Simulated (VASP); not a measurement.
A run of VASP 6.6.1:

Contents of POSCAR:

```
Ru
1.0
    2.7304834818      0.0000000000      0.0000000000
   -1.3652417409      2.3646680598      0.0000000000
    0.0000000000      0.0000000000      4.3038595459
Ru
2
Direct
    0.3333333333      0.6666666667      0.2500000000
    0.6666666667      0.3333333333      0.7500000000
```

Contents of INCAR.step1:

```
SYSTEM = Ru
  PREC = Accurate
  ENCUT = 520
  ISMEAR = 0
  SIGMA = 0.1
  LREAL = .False.
  LASPH = .True.
  NELM = 60
  NBANDS = 21
  GGA = PE
  ALGO = Normal
  EDIFF = 1E-4
  LWAVE = .True.
  LCHARG = .False.
```

File INCAR.step2:

```
SYSTEM = Ru
  PREC = Accurate
  ENCUT = 520
  EDIFF = 1E-6
  ISMEAR = 0
  SIGMA = 0.1
  LREAL = .False.
  LASPH = .True.
  NELM = 60
  ALGO = Normal
  ISIF = 2
  LWAVE = .False.
  LCHARG = .False.
  METAGGA = R2SCAN
  LMIXTAU = .True.
  NBANDS = 21
  ISTART = 1
```

Contents of KPOINTS:

```
Automatic mesh
0
Gamma
  18 18 10
  0 0 0
```

Potentials or basis: VASP PAW PBE potentials, release 64 (Ru_pv).

Launch:

```bash
$ cat potpaw_PBE.64/Ru_pv/POTCAR > POTCAR
$ cp INCAR.step1 INCAR
$ mpirun -np 1 vasp_std > vasp.out
$ cp INCAR.step2 INCAR
$ mpirun -np 1 vasp_std > vasp.out
```

Hardware: 1 thread of AMD EPYC 7R13, with other jobs on the host.

Q: How long does it take, and how much memory?

A: It took 13 min on 1 thread of AMD EPYC 7R13 (shared host), peak memory 0.19 GiB. Counts: k points 222.
